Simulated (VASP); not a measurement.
Here is a VASP 6.6.1 calculation.

File POSCAR:

```
CsBr
1.0
    0.0000000000      3.6935311939      3.6935311939
    3.6935311939      0.0000000000      3.6935311939
    3.6935311939      3.6935311939      0.0000000000
Cs Br
1 1
Direct
    0.0000000000      0.0000000000      0.0000000000
    0.5000000000      0.5000000000      0.5000000000
```

INCAR.step1

```
SYSTEM = CsBr
PREC = Accurate ; ENCUT = 550
ISMEAR = 0 ; SIGMA = 0.01
LREAL = .FALSE. ; LASPH = .TRUE.
NELM = 120 ; NBANDS = 15
GGA = PE ; ALGO = Normal
EDIFF = 1E-5 ; LWAVE = .TRUE.
LCHARG = .FALSE. ; GGA_COMPAT = .FALSE.
```

Contents of INCAR.step2:

```
SYSTEM = CsBr
PREC = Accurate ; ENCUT = 550
EDIFF = 1E-6 ; ISMEAR = 0
SIGMA = 0.01 ; LREAL = .FALSE.
LASPH = .TRUE. ; NELM = 120
ALGO = Normal ; ISIF = 2
LWAVE = .FALSE. ; LCHARG = .FALSE.
METAGGA = R2SCAN ; LMIXTAU = .TRUE.
NBANDS = 15 ; ISTART = 1
GGA_COMPAT = .FALSE.
```

KPOINTS

```
regular mesh
0
G
  6 6 6
  0 0 0
```

Potentials or basis: VASP PAW PBE potentials, release 64 (Cs_sv, Br).

The run is started by

```bash
$ cat potpaw_PBE.64/Cs_sv/POTCAR potpaw_PBE.64/Br/POTCAR > POTCAR
$ cp INCAR.step1 INCAR
$ mpirun -np 1 vasp_std > vasp.out
$ cp INCAR.step2 INCAR
$ mpirun -np 1 vasp_std > vasp.out
```

(1) What does it give for the pressure?

(2) What does it give for the band gap on the k mesh?

Results:

(1) -0.3 GPa.

(2) 4.82 eV.

Caveat: the cell differs from its parent crystal (strain +1.0%); the structure was generated, so it needn't be the stable form of CsBr; the PAW data sets were made with another functional, which shifts forces and pressure a little; spin-orbit coupling is left out, which moves the levels of the heavy elements.

The r2SCAN single point behind this (2 atoms in its input) took 3.5 min of wall time on one MPI rank of Intel Xeon 8259CL. The host was shared with other jobs.
